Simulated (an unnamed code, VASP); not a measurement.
## Two plane-wave programs on AlNi

```xyz
2
Lattice="2.8943 0.0000 0.0000 0.0000 2.8943 0.0000 0.0000 0.0000 2.8901" Properties=species:S:1:pos:R:3 pbc="T T T"
Al    0.0000    0.0000    0.0000
Ni    1.4472    1.4472    1.4450
```

Alike in both runs: task relaxation of cell and atoms; functional PBE; k mesh 20 × 20 × 20; occupations fermi-dirac, width 0.15 eV; no spin polarisation.

|  | VASP | unnamed code |
| --- | --- | --- |
| version | VASP 6.6.1 | unnamed code |
| potentials or method | VASP PAW PBE potentials, release 64 (Al, Ni) | scalar-relativistic, plane waves, PAW |
| plane-wave cutoff (eV) | 600 | 420 |
| valence electrons in the cell | 13 | 21 |

|  | VASP | unnamed code | unnamed code less VASP |
| --- | --- | --- | --- |
| gap on the k mesh at the Fermi level, each at its own relaxed structure (eV) | none | none | - |
| relaxed volume (Å³/atom) | 12.12 | 12.12 | +0.001 |
| relaxed length of the cell vector where the two differ most in proportion (Å) | 2.894 | 2.894 | +0.0001 |

A gap of «none» marks a metal or a gap that the smearing closes. VASP's potentials hold 13 valence electrons a cell and the unnamed code's 21, so a difference there can come from the potentials and not from the codes.

Cost of the runs:

- unnamed code: 75 s of wall time on 1 thread of an Intel Xeon at 2.7 GHz, started by `dft run input.yaml --threads 1 --pin off --max-ram 2560MiB --backend cpu --events-out ev --progress --plain --runs-dir out`.

Each time is that of a single run on a host shared with other jobs, which can slow it. The unnamed code's time covers its whole relaxation, of 5 steps. The unnamed code was a development build. These times show the scale of the cost.
